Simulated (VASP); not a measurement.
# Al4Sn3 (Pm-3m) in VASP: notebook

The runs below take Al4Sn3 through relaxation of cell and atoms, with PBE.

Program: VASP 6.6.1. These are calculated values, not measurements. Logs are shortened: lines on timing, memory, paths and dates and some standing lists are left out, and cuts for length are marked.

## 1. The cell of the first run

The structure is cubic, space group Pm-3m (No. 221). The conventional cell has a = 4.915 Å, b = 4.915 Å, c = 4.915 Å, α = 90.00°, β = 90.00°, γ = 90.00°. Within 3.2 Å of Al (site symmetry m-3m) lie 6 Sn at 2.46 Å. Al (site symmetry 4/mmm) has 4 Sn at 2.46 Å within 3.2 Å. Sn (site symmetry 4/mmm) has 6 Al at 2.46 Å within 3.2 Å.

The cell was generated, and may not be a known phase.

## 2. Relaxation of cell and atoms, PBE

INCAR

```
PREC = Accurate ; ENCUT = 500
EDIFF = 1E-7 ; ISMEAR = 0
SIGMA = 0.2 ; LREAL = False
LASPH = True ; NELM = 120
ALGO = Normal ; ISIF = 3
LWAVE = False ; LCHARG = False
GGA = PE ; IBRION = 2
NSW = 36 ; EDIFFG = -0.08
GGA_COMPAT = False ; NELMIN = 4
```

KPOINTS

```
regular mesh
0
Gamma
  3 3 3
```

POSCAR

```
Al4Sn3
1.0
    4.9152941800      0.0000000000      0.0000000000
    0.0000000000      4.9152941800      0.0000000000
    0.0000000000      0.0000000000      4.9152941800
Al Sn
4 3
Direct
    0.5000000000      0.5000000000      0.5000000000
    0.5000000000      0.0000000000      0.0000000000
    0.0000000000      0.5000000000      0.0000000000
    0.0000000000      0.0000000000      0.5000000000
    0.5000000000      0.5000000000      0.0000000000
    0.0000000000      0.5000000000      0.5000000000
    0.5000000000      0.0000000000      0.5000000000
```

Potentials or basis: VASP PAW PBE potentials, release 64 (Al, Sn_d).

On the command line:

```console
cat potpaw_PBE.64/Al/POTCAR potpaw_PBE.64/Sn_d/POTCAR > POTCAR
mpirun -np 1 vasp_std > vasp.out
```

OUTCAR:

```text
PREC = Accurate
   ENCUT = 500
   EDIFF = 1E-7
   ISMEAR = 0
   LREAL = False
   LASPH = True
   NELM = 120
   ISIF = 3
   GGA = PE
   IBRION = 2
   NSW = 36
   EDIFFG = -0.08
   NELMIN = 4

 ion  position               nearest neighbor table
   1  0.500  0.500  0.500-   5 2.46   6 2.46   7 2.46   5 2.46   7 2.46   6 2.46
   2  0.500  0.000  0.000-   5 2.46   7 2.46   7 2.46   5 2.46
   3  0.000  0.500  0.000-   5 2.46   6 2.46   6 2.46   5 2.46
   4  0.000  0.000  0.500-   6 2.46   7 2.46   6 2.46   7 2.46
   5  0.500  0.500  0.000-   1 2.46   2 2.46   3 2.46   1 2.46   2 2.46   3 2.46   6 3.48   7 3.48
                             7 3.48   7 3.48   7 3.48   6 3.48   6 3.48   6 3.48
   6  0.000  0.500  0.500-   1 2.46   3 2.46   4 2.46   3 2.46   4 2.46   1 2.46   5 3.48   7 3.48
                             7 3.48   5 3.48   5 3.48   7 3.48   5 3.48   7 3.48
   7  0.500  0.000  0.500-   1 2.46   2 2.46   4 2.46   2 2.46   1 2.46   4 2.46   5 3.48   6 3.48
                             5 3.48   6 3.48   5 3.48   5 3.48   6 3.48   6 3.48

  LATTYP: Found a simple cubic cell.
 ALAT       =     4.9152941800

  Lattice vectors:

 A1 = (   4.9152941800,   0.0000000000,   0.0000000000)
 A2 = (   0.0000000000,   4.9152941800,   0.0000000000)
 A3 = (   0.0000000000,   0.0000000000,   4.9152941800)

Analysis of symmetry for initial positions (statically):
=====================================================================
 Subroutine PRICEL returns:
 Original cell was already a primitive cell.

 Routine SETGRP: Setting up the symmetry group for a
 simple cubic supercell.

 Subroutine GETGRP returns: Found 48 space group operations
 (whereof 48 operations were pure point group operations)
 out of a pool of 48 trial point group operations.

The static configuration has the point symmetry O_h .

Analysis of symmetry for dynamics (positions and initial velocities):
=====================================================================
 Subroutine PRICEL returns:
 Original cell was already a primitive cell.

 Routine SETGRP: Setting up the symmetry group for a
 simple cubic supercell.

 Subroutine GETGRP returns: Found 48 space group operations
 (whereof 48 operations were pure point group operations)
 out of a pool of 48 trial point group operations.

The dynamic configuration has the point symmetry O_h .

 Subroutine INISYM returns: Found 48 space group operations
 (whereof 48 operations are pure point group operations),
 and found     1 'primitive' translations

----------------------------------------------------------------------------------------

                                     Primitive cell

  volume of cell :     118.7541

  direct lattice vectors                    reciprocal lattice vectors
     4.915294180  0.000000000  0.000000000     0.203446623  0.000000000  0.000000000
     0.000000000  4.915294180  0.000000000     0.000000000  0.203446623  0.000000000
     0.000000000  0.000000000  4.915294180     0.000000000  0.000000000  0.203446623

  length of vectors
     4.915294180  4.915294180  4.915294180     0.203446623  0.203446623  0.203446623

  position of ions in fractional coordinates (direct lattice)
     0.500000000  0.500000000  0.500000000
     0.500000000  0.000000000  0.000000000
     0.000000000  0.500000000  0.000000000
     0.000000000  0.000000000  0.500000000
     0.500000000  0.500000000  0.000000000
     0.000000000  0.500000000  0.500000000
     0.500000000  0.000000000  0.500000000

  ion indices of the primitive-cell ions
   primitive index   ion index
                 1           1
                 2           2
                 3           3
                 4           4
                 5           5
                 6           6
                 7           7

----------------------------------------------------------------------------------------

 KPOINTS: regular mesh

Automatic generation of k-mesh.
 Grid dimensions read from file:
 generate k-points for:    3    3    3

 Generating k-lattice:

  Cartesian coordinates                     Fractional coordinates (reciprocal lattice)
     0.067815541  0.000000000  0.000000000     0.333333333  0.000000000  0.000000000
     0.000000000  0.067815541  0.000000000     0.000000000  0.333333333  0.000000000
     0.000000000  0.000000000  0.067815541     0.000000000  0.000000000  0.333333333

  Length of vectors
     0.067815541  0.067815541  0.067815541

  Shift w.r.t. Gamma in fractional coordinates (k-lattice)
     0.000000000  0.000000000  0.000000000

 Subroutine IBZKPT returns following result:
 ===========================================

 Found      4 irreducible k-points:

 Following reciprocal coordinates:
            Coordinates               Weight
  0.000000  0.000000  0.000000      1.000000
  0.333333  0.000000  0.000000      6.000000
  0.333333  0.333333  0.000000     12.000000
  0.333333  0.333333  0.333333      8.000000
   k-points           NKPTS =      4   k-points in BZ     NKDIM =      4   number of bands    NBANDS=     32
   number of dos      NEDOS =    301   number of ions     NIONS =      7
   total plane-waves  NPLWV =  46656
   dimension x,y,z NGX =    36 NGY =   36 NGZ =   36
   dimension x,y,z NGXF=    72 NGYF=   72 NGZF=   72
   ions per type =               4   3
   NGX,Y,Z   is equivalent  to a cutoff of  12.18, 12.18, 12.18 a.u.
   NGXF,Y,Z  is equivalent  to a cutoff of  24.35, 24.35, 24.35 a.u.
 SYSTEM =  unknown system
   PREC   = accura    normal or accurate (medium, high low for compatibility)
   ISTART =      0    job   : 0-new  1-cont  2-samecut
   ICHARG =      2    charge: 1-file 2-atom 10-const
   ISPIN  =      1    spin polarized calculation?
   LNONCOLLINEAR =      F non collinear calculations
   LSORBIT =      F    spin-orbit coupling
   LASPH  =      T    aspherical Exc in radial PAW
   ENCUT  =  500.0 eV  36.75 Ry    6.06 a.u.   8.96  8.96  8.96*2*pi/ulx,y,z
   NELM   =    120;   NELMIN=  4; NELMDL= -5     # of ELM steps
   EDIFF  = 0.1E-06   stopping-criterion for ELM
   LREAL  =      F    real-space projection
   EDIFFG = -.8E-01   stopping-criterion for IOM
   NSW    =     36    number of steps for IOM
   IBRION =      2    ionic relax: 0-MD 1-quasi-New 2-CG
   NFREE  =      1    steps in history (QN), initial steepest desc. (CG)
   ISIF   =      3    stress and relaxation
   ISYM   =      2    0-nonsym 1-usesym 2-fastsym
   POTIM  = 0.5000    time-step for ionic-motion
   TEBEG  =    0.0;   TEEND  =   0.0 temperature during run
   PSTRESS=    0.0 pullay stress
   NELECT =      54.0000    total number of electrons
   NUPDOWN=      -1.0000    fix difference up-down
   EMIN   =  10.00;   EMAX   =-10.00  energy-range for DOS
   EFERMI =   0.00;   METHOD = LEGACY
   ISMEAR =     0;   SIGMA  =   0.20  broadening in eV -4-tet -1-fermi 0-gaus
   EFERMI_NEDOS =   21; number of points for ismear=-14 and -15
   IALGO  =     38    algorithm
   IMIX   =      4    mixing-type and parameters
     AMIX     =   0.40;   BMIX     =  1.00
     AMIX_MAG =   1.60;   BMIX_MAG =  1.00
  volume/ion in A,a.u.               =      16.96       114.48
  Fermi-wavevector in a.u.,A,eV,Ry     =   1.258896  2.378969 21.562778  1.584819
  Thomas-Fermi vector in A             =   2.392483
   LORBIT       =      0    0 simple, 1 ext, 2 COOP (PROOUT), +10 PAW based schemes
   GGA     = PE    functional components
   LHFCALC =     F    Hartree Fock is set to
   AEXX    =    0.0000 exact exchange contribution
   IVDW    =     0    specifies the selected vdW correction
   LEPSILON=     F    determine dielectric tensor
   LRPA    =     F    only Hartree local field effects (RPA)
 conjugate gradient relaxation of ions
 non-spin polarized calculation
 Gauss-broadening in eV      SIGMA  =   0.20
  energy-cutoff  :      500.00
  volume of cell :      118.75
 maximum number of plane-waves:      3018
 NGX is ok and might be reduce to    36

--------------------------------------- Ionic step        1  -------------------------------------------

 number of electron      53.9999973 magnetization

 Free energy of the ion-electron system (eV)
  ---------------------------------------------------
  ext. energy  EPLUGINS =         0.00000000
  ---------------------------------------------------
  free energy    TOTEN  =       -15.84390278 eV

  energy without entropy =      -15.74708447  energy(sigma->0) =      -15.79549363

 E-fermi :  10.8083     XC(G=0): -11.0975

 val. band max:       10.7337420007   @ k =   0.3333   0.3333   0.3333
 cond. band min:      10.9286829312   @ k =   0.3333   0.3333   0.0000
 fundamental gap:      0.1949409304
 Fermi energy:        10.8082874938

 k-point     1 :       0.0000    0.0000    0.0000
  band No.  band energies     occupation
      1     -11.2036      2.00000
      2     -11.1462      2.00000
      3     -11.1462      2.00000
      4     -11.0269      2.00000
      5     -11.0269      2.00000
      6     -11.0269      2.00000
[... 421 lines left out ...]
 POSITION                                       TOTAL-FORCE (eV/Angst)
 -----------------------------------------------------------------------------------
      2.87805      2.87805      2.87805        -0.000000      0.000000      0.000000
      2.87805      0.00000      0.00000        -0.000000      0.000000      0.000000
      0.00000      2.87805      0.00000        -0.000000      0.000000      0.000000
     -0.00000     -0.00000      2.87805        -0.000000      0.000000      0.000000
      2.87805      2.87805      0.00000         0.000000      0.000000      0.000000
     -0.00000      2.87805      2.87805         0.000000     -0.000000      0.000000
      2.87805      0.00000      2.87805        -0.000000     -0.000000      0.000000
 -----------------------------------------------------------------------------------
    total drift:                                0.000000      0.000000      0.000000

  FREE ENERGIE OF THE ION-ELECTRON SYSTEM (eV)
  ---------------------------------------------------
  free  energy   TOTEN  =       -23.4396914401 eV

  energy  without entropy=      -23.3579324036  energy(sigma->0) =      -23.39881192

--------------------------------------- Ionic step        5  -------------------------------------------

 number of electron      53.9999925 magnetization

 Free energy of the ion-electron system (eV)
  ---------------------------------------------------
  ext. energy  EPLUGINS =         0.00000000
  ---------------------------------------------------
  free energy    TOTEN  =       -23.44353032 eV

  energy without entropy =      -23.36091238  energy(sigma->0) =      -23.40222135

 E-fermi :   5.4081     XC(G=0):  -9.1374

 val. band max:        5.2726900379   @ k =   0.0000   0.0000   0.0000
 cond. band min:       5.4746310823   @ k =   0.3333   0.3333   0.3333
 fundamental gap:      0.2019410444
 Fermi energy:         5.4080912154

 k-point     1 :       0.0000    0.0000    0.0000
  band No.  band energies     occupation
      1     -15.7374      2.00000
      2     -15.7374      2.00000
      3     -15.7087      2.00000
      4     -15.7049      2.00000
      5     -15.6814      2.00000
      6     -15.6814      2.00000
[... 151 lines left out ...]
 POSITION                                       TOTAL-FORCE (eV/Angst)
 -----------------------------------------------------------------------------------
      2.86694      2.86694      2.86694        -0.000000      0.000000      0.000000
      2.86694      0.00000      0.00000        -0.000000      0.000000      0.000000
      0.00000      2.86694      0.00000        -0.000000      0.000000      0.000000
     -0.00000     -0.00000      2.86694        -0.000000      0.000000      0.000000
      2.86694      2.86694      0.00000         0.000000      0.000000      0.000000
     -0.00000      2.86694      2.86694         0.000000     -0.000000      0.000000
      2.86694      0.00000      2.86694        -0.000000     -0.000000      0.000000
 -----------------------------------------------------------------------------------
    total drift:                                0.000000      0.000000      0.000000

  FREE ENERGIE OF THE ION-ELECTRON SYSTEM (eV)
  ---------------------------------------------------
  free  energy   TOTEN  =       -23.4435303249 eV

  energy  without entropy=      -23.3609123767  energy(sigma->0) =      -23.40222135

 reached required accuracy - stopping structural energy minimisation
```

It took 70 s on 1 thread of Intel Xeon (Emerald Rapids), shared host; peak memory 0.21 GiB.

Results:

* Free energy: -23.4435 eV
* Relaxed volume: 26.93 Å³/atom
* Relaxed cell: a = 5.734 Å, b = 5.734 Å, c = 5.734 Å, α = 90.00°, β = 90.00°, γ = 90.00°
* Space group after relaxing (to 0.1 Å): Pm-3m (No. 221)
* Energy gained by relaxing: 1085.7 meV/atom
* Ionic steps: 5
* Pressure after relaxing: 0.0 GPa
* Band gap on the k mesh: zero (bands 27 and 28 overlap by 0.92 eV)

Step by step:
```csv
step,energy change (eV),largest force (eV/Å),pressure (GPa),volume (Å³)
1,0.0000,0.0000,52.58,118.75
2,-6.0835,0.0000,-6.00,242.45
3,-7.5859,0.0000,1.08,184.27
4,-7.5958,0.0000,-0.53,190.71
5,-7.5996,0.0000,-0.02,188.51
```

Final structure:
```yaml
crystal:
  lattice:
    - [5.73388, 0.00000, 0.00000]
    - [0.00000, 5.73388, 0.00000]
    - [0.00000, 0.00000, 5.73388]
  atoms:
    - { symbol: Al, position: [0.50000, 0.50000, 0.50000] }
    - { symbol: Al, position: [0.50000, 0.00000, 0.00000] }
    - { symbol: Al, position: [0.00000, 0.50000, 0.00000] }
    - { symbol: Al, position: [0.00000, 0.00000, 0.50000] }
    - { symbol: Sn, position: [0.50000, 0.50000, 0.00000] }
    - { symbol: Sn, position: [0.00000, 0.50000, 0.50000] }
    - { symbol: Sn, position: [0.50000, 0.00000, 0.50000] }
```

Levels at points of the mesh, in eV from the Fermi level:
```csv
k point,band 24,band 25,band 26,band 27,band 28,band 29,band 30,band 31,band 32
"(0.00, 0.00, 0.00)",-1.70,-1.48,-1.48,-1.48,-0.14,-0.14,-0.14,0.94,3.12
```

Caveat: the k points lie up to 0.37 Å⁻¹ apart in the final cell, too coarse for converged energies and pressures of a metal; the volume moved by over 15 % at a fixed basis, so the end points are rough; spin-orbit coupling is left out, which moves the levels of the heavy elements.

## 3. Relaxation of cell and atoms, PBE

This run uses another cell than the first one, of 19.98 Å³/atom.

INCAR

```
ALGO = Normal
EDIFF = 1E-7
EDIFFG = -0.08
ENCUT = 500
GGA = PE
GGA_COMPAT = F
IBRION = 2
ISIF = 3
ISMEAR = 0
LASPH = T
LCHARG = F
LREAL = F
LWAVE = F
NELM = 120
NELMIN = 4
NSW = 36
PREC = Accurate
SIGMA = 0.2
```

KPOINTS

```
k-points
0
Gamma
  3 3 3
```

POSCAR

```
Al4Sn3
1.0
    5.1908284900      0.0000000000      0.0000000000
    0.0000000000      5.1908284900      0.0000000000
    0.0000000000      0.0000000000      5.1908284900
Al Sn
4 3
Direct
    0.0000000000      0.0000000000      0.0000000000
    0.0000000000      0.5000000000      0.5000000000
    0.5000000000      0.0000000000      0.5000000000
    0.5000000000      0.5000000000      0.0000000000
    0.5000000000      0.0000000000      0.0000000000
    0.0000000000      0.5000000000      0.0000000000
    0.0000000000      0.0000000000      0.5000000000
```

Potentials or basis: VASP PAW PBE potentials, release 64 (Al, Sn_d).

On the command line:

```console
cat potpaw_PBE.64/Al/POTCAR potpaw_PBE.64/Sn_d/POTCAR > POTCAR
mpirun -np 1 vasp_std > vasp.out
```

It took 66 s on 1 thread of Intel Xeon 8481C, shared host; peak memory 0.24 GiB.

Results (log left out):

```yaml
Free_energy: -23.4571 eV
Relaxed_volume: 26.79 Å³/atom
Relaxed_cell: a = 5.724 Å, b = 5.724 Å, c = 5.724 Å, α = 90.00°, β = 90.00°, γ = 90.00°
Space_group_after_relaxing_to_0.1_Å: Pm-3m (No. 221)
Energy_gained_by_relaxing: 399.4 meV/atom
Ionic_steps: 3
Pressure_after_relaxing: 0.3 GPa
Band_gap_on_the_k_mesh: zero (bands 27 and 28 overlap by 0.93 eV)
```

The path:
```tsv
step	energy change (eV)	largest force (eV/Å)	pressure (GPa)	volume (Å³)
1	0.0000	0.0000	23.58	139.87
2	-2.5646	0.0000	-3.52	208.24
3	-2.7957	0.0000	0.34	187.53
```

Final structure:
```
Al Sn
1.0
     5.72387    0.00000    0.00000
     0.00000    5.72387    0.00000
     0.00000    0.00000    5.72387
Al Sn
4 3
Direct
  0.00000 0.00000 0.00000
  0.00000 0.50000 0.50000
  0.50000 0.00000 0.50000
  0.50000 0.50000 0.00000
  0.50000 0.00000 0.00000
  0.00000 0.50000 0.00000
  0.00000 0.00000 0.50000
```

Levels at points of the mesh, in eV from the Fermi level:
| k point | band 24 | band 25 | band 26 | band 27 | band 28 | band 29 | band 30 | band 31 | band 32 |
| --- | --- | --- | --- | --- | --- | --- | --- | --- | --- |
| (0.00, 0.00, 0.00) | -1.68 | -1.48 | -1.48 | -1.48 | -0.14 | -0.14 | -0.14 | 0.97 | 3.13 |

Caveat: the k points lie up to 0.37 Å⁻¹ apart in the final cell, too coarse for converged energies and pressures of a metal; the volume moved by over 15 % at a fixed basis, so the end points are rough; spin-orbit coupling is left out, which moves the levels of the heavy elements.

The gap in the log of VASP goes by the Fermi energy; the results here count the filled bands.